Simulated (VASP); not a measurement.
# Sn: electric field gradients with LDA

The system is Sn.

```xyz
2
Lattice="-2.9061 2.9061 1.5853 2.9061 -2.9061 1.5853 2.9061 2.9061 -1.5853" Properties=species:S:1:pos:R:3 pbc="T T T"
Sn    0.0000    0.0000    0.0000
Sn    0.0000    2.9061    0.7927
```

```json
{
  "Program": "VASP 6.6.1",
  "Task": "electric field gradients",
  "Functional": "LDA",
  "Potentials or basis": "VASP PAW LDA potentials, release 64 (Sn_d)",
  "Cutoff": "520 eV",
  "k mesh": "15 × 15 × 15",
  "Occupations": "fermi-dirac, width 0.05 eV",
  "Spin": "no spin polarisation",
  "Dipole correction": "no",
  "Further INCAR settings": "ALGO = Normal; EDIFF = 1e-08; NBANDS = 21"
}
```

- Pressure: -1.3 GPa
- Band gap on the k mesh: zero (bands 14 and 15 overlap by 4.33 eV)
- Largest electric field gradient by atom: Sn +45.4 V/Å²

Stress tensor (GPa, compression positive):
```
-0.94  0.00  0.00
 0.00 -0.94  0.00
 0.00  0.00 -1.93
```

Levels at points of the mesh, in eV from the Fermi level:
```csv
k point,band 11,band 12,band 13,band 14,band 15,band 16,band 17,band 18
"(0.00, 0.00, 0.00)",-11.24,-3.67,-1.99,-1.99,3.07,6.25,6.25,6.84
```

Electric field gradients, principal values (V/Å²):
| atom | least | middle | greatest (by size) |
| --- | --- | --- | --- |
| 1 Sn | -22.718 | -22.720 | 45.438 |
| 2 Sn | -22.718 | -22.720 | 45.438 |

It took 3.9 min on 1 thread of Intel(R) Xeon(R) Platinum 8259CL CPU @ 2.50GHz (Skylake/Cascade Lake), with other jobs on the host, peak memory 0.36 GiB.

Caveat: without QUAD_EFG the Cq values of the log hold for a quadrupole moment of 1 mb, not for the nuclei; spin-orbit coupling is left out, which moves the levels of the heavy elements.
